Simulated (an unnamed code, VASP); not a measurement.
**CaTe2As2 in VASP and in the unnamed code**

```
CELL_PARAMETERS angstrom
4.28956 0.00000 0.00000
-2.14478 3.71487 0.00000
0.00000 0.00000 18.33004
ATOMIC_POSITIONS crystal
Te 0.33333 0.66667 0.17198
Te 0.66667 0.33333 0.67198
Te 0.33333 0.66667 0.32802
Te 0.66667 0.33333 0.82802
As 0.33333 0.66667 0.60362
As 0.66667 0.33333 0.10362
As 0.33333 0.66667 0.89638
As 0.66667 0.33333 0.39638
Ca 0.00000 0.00000 0.00000
Ca 0.00000 0.00000 0.50000
```

Alike in both runs: task single point; functional PBE; k mesh 5 × 5 × 1; no spin polarisation.

|  | VASP | unnamed code |
| --- | --- | --- |
| version | VASP 6.6.1 | unnamed code |
| potentials or method | VASP PAW PBE potentials, release 64 (Te, As, Ca_sv) | PAW plane waves |
| plane-wave cutoff (eV) | 500 | 420 |
| occupations | fermi-dirac, width 0.1 eV | fermi-dirac |
| valence electrons in the cell | 64 | 144 |

The unnamed code gave:

```
gap on the k mesh at the Fermi level (eV)                     : none
pressure (GPa)                                                : 5.0
traceless stress, the component that is largest in VASP (GPa) : -0.11
rms of the force components (eV/Å)                            : 0.361
```

Estimate VASP's values.

gap on the k mesh at the Fermi level (eV): none; pressure (GPa): 5.1; traceless stress, the component that is largest in VASP (GPa): -0.12; rms of the force components (eV/Å): 0.358.

Atom by atom the forces differ by 0.004 eV/Å (rms over components). A gap of «none» marks a metal or a gap that the smearing closes. VASP's potentials hold 64 valence electrons a cell and the unnamed code's 144, so a difference there can come from the potentials and not from the codes. The unnamed code's warnings: structure snapped to symmetry.

Neither program's run includes spin-orbit coupling.

Cost of the runs:

- unnamed code: 15 s of wall time on 1 thread of an Arm Neoverse V1, started by `dft run input.yaml --threads 1 --pin off --max-ram 2560MiB --backend cpu --events-out ev --progress --plain --runs-dir out`.

Each time is that of a single run on a shared host, so it is rough. A run may also have computed things that aren't shown. The unnamed code was a development build. These times show the scale of the cost.
